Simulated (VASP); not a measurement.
A run of VASP 6.6.1 is set up as follows.

The input INCAR:

```
SYSTEM = Cu3GeS4
ALGO = Normal
EDIFF = 1E-7
ENCUT = 520
GGA = PE
ISIF = 2
ISMEAR = -1
ISPIN = 2
LASPH = .TRUE.
LCHARG = .FALSE.
LMAXMIX = 4
LORBIT = 11
LREAL = .FALSE.
LWAVE = .FALSE.
MAGMOM = 2 3 1 3 2 1 1 2
NBANDS = 50
NELM = 150
PREC = Accurate
SIGMA = 0.1
```

File KPOINTS:

```
k-points
0
G
  4 4 4
  0 0 0
```

The input POSCAR:

```
Cu3GeS4
1.0
    5.3752620000      0.0000000000      0.0000000000
    0.0000000000      5.3752620000      0.0000000000
    0.0000000000      0.0000000000      5.3752620000
Ge Cu S
1 3 4
Direct
    0.0000000000      0.0000000000      0.0000000000
    0.5000000000      0.0000000000      0.0000000000
    0.0000000000      0.5000000000      0.0000000000
    0.0000000000      0.0000000000      0.5000000000
    0.2350000000      0.2350000000      0.2350000000
    0.2350000000      0.7650000000      0.7650000000
    0.7650000000      0.7650000000      0.2350000000
    0.7650000000      0.2350000000      0.7650000000
```

Potentials or basis: VASP PAW PBE potentials, release 64 (Ge_d, Cu, S).

Launch:

```console
$ cat potpaw_PBE.64/Ge_d/POTCAR potpaw_PBE.64/Cu/POTCAR potpaw_PBE.64/S/POTCAR > POTCAR
$ mpirun -np 1 vasp_std > vasp.out
```

(1) Estimate the pressure.

(2) Estimate the largest force.

(3) Estimate the net moment.

## Answers

(1) 9.1 GPa.

(2) 1.374 eV/Å.

(3) 0.00 μB per cell.

Caveat: the cell stands under pressure; forces of over 1 eV/Å act on the atoms, so gaps and moduli don't describe the material at rest.

Timing: the PBE single point behind this (8 atoms in its input) took 14 min on one MPI rank of Intel Xeon 8481C. The host was shared with other jobs, which can slow a run.
